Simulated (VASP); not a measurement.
KLu:

```
CELL_PARAMETERS angstrom
0.00000 3.19412 3.19412
3.19412 0.00000 3.19412
3.19412 3.19412 0.00000
ATOMIC_POSITIONS crystal
K 0.50000 0.50000 0.50000
Lu 0.00000 0.00000 0.00000
```

The cell was built from a structure type or drawn by symmetry, and may not be a known phase.

```yaml
Program: VASP 6.6.1
Task: relaxation of cell and atoms
Functional: PBE
Potentials_or_basis: VASP PAW PBE potentials, release 64 (K_sv, Lu)
Cutoff: 600 eV
k_mesh: 6 × 6 × 6
Occupations: gaussian, width 0.1 eV
Spin: no spin polarisation
```

At the start: pressure 5.1 GPa; volume 32.59 Å³/atom.

Where does the relaxation end?

Over 6 steps the energy falls by 163.4 meV/atom and the volume is 45.25 Å³/atom (+38.8 %); space group Fm-3m (No. 225, to 0.1 Å) before and after.

Step by step:
| step | energy change (eV) | largest force (eV/Å) | pressure (GPa) | volume (Å³) |
| --- | --- | --- | --- | --- |
| 1 | 0.0000 | 0.0000 | 5.14 | 65.18 |
| 2 | -0.2311 | 0.0000 | 2.33 | 75.55 |
| 3 | -0.3250 | 0.0000 | 0.16 | 88.24 |
| 4 | -0.3264 | 0.0000 | 0.14 | 89.45 |
| 5 | -0.3264 | 0.0000 | -0.19 | 91.89 |
| 6 | -0.3269 | 0.0000 | 0.01 | 90.49 |

Final structure:
```
K Lu
1.0
     0.00000    3.56335    3.56335
     3.56335    0.00000    3.56335
     3.56335    3.56335    0.00000
K Lu
1 1
Direct
  0.50000 0.50000 0.50000
  0.00000 0.00000 0.00000
```

Caveat: the volume moved by over 15 % at a fixed basis, so the end points are rough.

Time and hardware: the PBE cell relaxation behind this (2 atoms in its input) took 72 s (wall time) on one MPI rank of Intel Xeon 6975P-C (Granite Rapids). Command: `mpirun -np 1 vasp_std > vasp.out`. The host was shared with other jobs.
